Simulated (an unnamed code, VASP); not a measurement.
## Zr6AlCo2 in VASP and in the unnamed code

Contents of INCAR:

```
PREC     = Accurate       # precision mode
ENCUT    = 520            # plane-wave cutoff, eV
EDIFF    = 1E-7           # SCF threshold, eV
ISMEAR   = -1             # smearing method
SIGMA    = 0.1            # smearing width, eV
LREAL    = False          # projectors in reciprocal space
LASPH    = True           # aspherical terms in the spheres
NELM     = 80             # most SCF steps
ALGO     = Normal         # electronic algorithm
ISIF     = 2              # what is computed and relaxed
LWAVE    = False          # write WAVECAR
LCHARG   = False          # write CHGCAR
GGA      = PE             # functional
NBANDS   = 56             # bands
```

The input KPOINTS:

```
Automatic mesh
0
Gamma
  6 6 10
```

File POSCAR:

```
Zr6AlCo2
1.0
    7.1886680000      0.0000000000      0.0000000000
   -3.5943340000      6.2255730000      0.0000000000
    0.0000000000      0.0000000000      3.3629040000
Co Zr Al
2 6 1
Direct
    0.3333000000      0.6667000000      0.5000000000
    0.6667000000      0.3333000000      0.5000000000
    0.5961000000      0.0000000000      0.0000000000
    0.4039000000      0.4039000000      0.0000000000
    0.0000000000      0.5961000000      0.0000000000
    0.2428000000      0.0000000000      0.5000000000
    0.7572000000      0.7572000000      0.5000000000
    0.0000000000      0.2428000000      0.5000000000
    0.0000000000      0.0000000000      0.0000000000
```

Input for the unnamed code:

```yaml
crystal:
  lattice:
    - [7.188668, 0.0, 0.0]
    - [-3.594334, 6.225573, 0.0]
    - [0.0, 0.0, 3.362904]
  atoms:
    - { symbol: Co, position: [0.3333, 0.6667, 0.5] }
    - { symbol: Co, position: [0.6667, 0.3333, 0.5] }
    - { symbol: Zr, position: [0.5961, 0.0, 0.0] }
    - { symbol: Zr, position: [0.4039, 0.4039, 0.0] }
    - { symbol: Zr, position: [0.0, 0.5961, 0.0] }
    - { symbol: Zr, position: [0.2428, 0.0, 0.5] }
    - { symbol: Zr, position: [0.7572, 0.7572, 0.5] }
    - { symbol: Zr, position: [0.0, 0.2428, 0.5] }
    - { symbol: Al, position: [0.0, 0.0, 0.0] }
  symmetry: { tolerance: 0.0003 }
kpoints:
  mp_grid: { grid: [6, 6, 10], shift: [0, 0, 0] }
  band_path:
    path:
      - [0.0, 0.0, 0.0]
      - [0.5, 1.6e-07, 0.0]
      - [0.33333333, 0.33333349, 0.0]
      - [0.0, 0.0, 0.0]
      - [0.0, 0.0, 0.5]
      - [0.5, 1.6e-07, 0.5]
      - [0.33333333, 0.33333349, 0.5]
      - [0.0, 0.0, 0.5]
      - [0.5, 1.6e-07, 0.5]
      - [0.5, 1.6e-07, 0.0]
      - [0.33333333, 0.33333349, 0.5]
    npoints: 6
magnetization:
  spin_polarized: false
scf:
  occupations: { method: fermi_dirac }
  lower_state_search: "off"
  max_iter: 200
hamiltonian:
  pseudopotentials: { kind: paw }
  xc: pbe
basis:
  ecutwfc: 420
  fft_grid_basis: typed
output:
  forces: true
  stress: true
  eigenvalues: true
  bader: true
  populations: true
  elf: true
  write_potential: true
  volumetric_format: npy
  dos:
    e_range: [-12, 8]
    de: 0.05
    projected: { site_lists: { Al: [Al], Co: [Co], Zr: [Zr] } }
checkpoint:
  read: saved_state
```

Alike in both runs: task single point; functional PBE; k mesh 6 × 6 × 10; no spin polarisation.

|  | VASP | unnamed code |
| --- | --- | --- |
| version | VASP 6.6.1 | unnamed code |
| potentials or method | VASP PAW PBE potentials, release 64 (Co, Zr_sv, Al) | PAW plane waves |
| plane-wave cutoff (eV) | 520 | 420 |
| occupations | fermi-dirac, width 0.1 eV | fermi-dirac |
| valence electrons in the cell | 93 | 109 |

The unnamed code gave:

* pressure (GPa): 25.7
* traceless stress, the component that is largest in VASP (GPa): 5.87
* rms of the force components (eV/Å): 1.502

**Question.** Estimate VASP's values.

**Answer.** Pressure (GPa): 25.6; traceless stress, the component that is largest in VASP (GPa): 5.91; rms of the force components (eV/Å): 1.502.

Atom by atom the forces differ by 0.002 eV/Å (rms over components). VASP's potentials hold 93 valence electrons a cell and the unnamed code's 109, so a difference there can come from the potentials and not from the codes. The unnamed code's warnings: structure snapped to symmetry.
